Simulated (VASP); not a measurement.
Here is a VASP 6.6.1 calculation.

INCAR

```
SYSTEM = SrO
PREC = Accurate ; ENCUT = 600
EDIFF = 1E-6 ; ISMEAR = 0
SIGMA = 0.02 ; LREAL = .False.
LASPH = .True. ; NELM = 120
ALGO = Normal ; ISIF = 2
LWAVE = .False. ; LCHARG = .False.
NBANDS = 15 ; GGA_COMPAT = .False.
```

Contents of KPOINTS:

```
Automatic mesh
0
Gamma
  8 8 8
  0 0 0
```

Contents of POSCAR:

```
SrO
1.0
    0.0000000000      2.5323343640      2.5323343640
    2.5323343640      0.0000000000      2.5323343640
    2.5323343640      2.5323343640      0.0000000000
Sr O
1 1
Direct
    0.0000000000      0.0000000000      0.0000000000
    0.5000000000      0.5000000000      0.5000000000
```

Potentials or basis: VASP PAW LDA potentials, release 64 (Sr_sv, O).

Run with:

```console
$ cat potpaw_LDA.64/Sr_sv/POTCAR potpaw_LDA.64/O/POTCAR > POTCAR
$ mpirun -np 1 vasp_std > vasp.out
```

**Question.** Predict the pressure.

**Answer.** 0.7 GPa.

**Question.** What does it give for the band gap on the k mesh?

**Answer.** 3.06 eV (least direct gap 3.11 eV).

A k mesh can miss the band edges. LDA gaps usually lie below the measured ones, often by a third to a half.

Cost: the LDA single point behind this (2 atoms in its input) took 39 s of wall time on one MPI rank of AMD EPYC 7R13. The host was shared with other jobs, which can slow a run.
